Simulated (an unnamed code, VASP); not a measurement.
## Al: VASP beside the unnamed code

Contents of INCAR:

```
PREC = Accurate
ENCUT = 520
EDIFF = 1E-6
ISMEAR = 0
SIGMA = 1.0
LREAL = F
LASPH = T
NELM = 80
ALGO = Normal
ISIF = 2
LWAVE = F
LCHARG = T
GGA = CA
LELF = T
LVHAR = T
NBANDS = 8
```

KPOINTS

```
Automatic mesh
0
Gamma
  14 14 14
```

File POSCAR:

```
Al
1.0
    0.0000000000      1.9916090303      1.9916090303
    1.9916090303      0.0000000000      1.9916090303
    1.9916090303      1.9916090303      0.0000000000
Al
1
Direct
    0.0000000000      0.0000000000      0.0000000000
```

Input for the unnamed code:

```yaml
crystal:
  lattice:
    - [0.0, 1.9916090303, 1.9916090303]
    - [1.9916090303, 0.0, 1.9916090303]
    - [1.9916090303, 1.9916090303, 0.0]
  atoms:
    - { symbol: Al, position: [0.0, 0.0, 0.0] }
hamiltonian:
  xc: lda
  pseudopotentials:
    kind: paw
    paw:
      Al: "pseudopotentials/Al.paw"
basis:
  ecutwfc: 420
  fft_grid_basis: typed
kpoints:
  mp_grid: { grid: [14, 14, 14], shift: [0, 0, 0] }
magnetization:
  spin_polarized: false
scf:
  occupations: { method: gaussian, width: 1.0 }
  lower_state_search: "off"
output:
  stress: true
```

Alike in both runs: task single point; functional LDA; k mesh 14 × 14 × 14; occupations gaussian, width 1 eV; no spin polarisation.

|  | VASP | unnamed code |
| --- | --- | --- |
| version | VASP 6.6.1 | unnamed code |
| potentials or method | VASP PAW LDA potentials, release 64 (Al), cutoff 520 eV | plane waves (420 eV) with PAW, scalar-relativistic |
| valence electrons in the cell | 3 | 3 |

```tsv
	VASP	unnamed code	unnamed code less VASP
pressure (GPa)	0.8	0.8	-0.08
```

LDA's correlation is that of Perdew and Zunger in VASP and of Perdew and Wang (1992) in the unnamed code.

Cost of the runs:

- unnamed code: 0.49 s of wall time on 2 threads of an Arm Neoverse V1, started by `dft run input.yaml --threads 2 --pin off --max-ram 5120MiB --backend cpu --events-out ev --progress --plain --runs-dir out`.

Each run was timed once on a host shared with other jobs, which can slow it. A time includes anything else that the run computed. The unnamed code was a development build. These times show the scale of the cost.
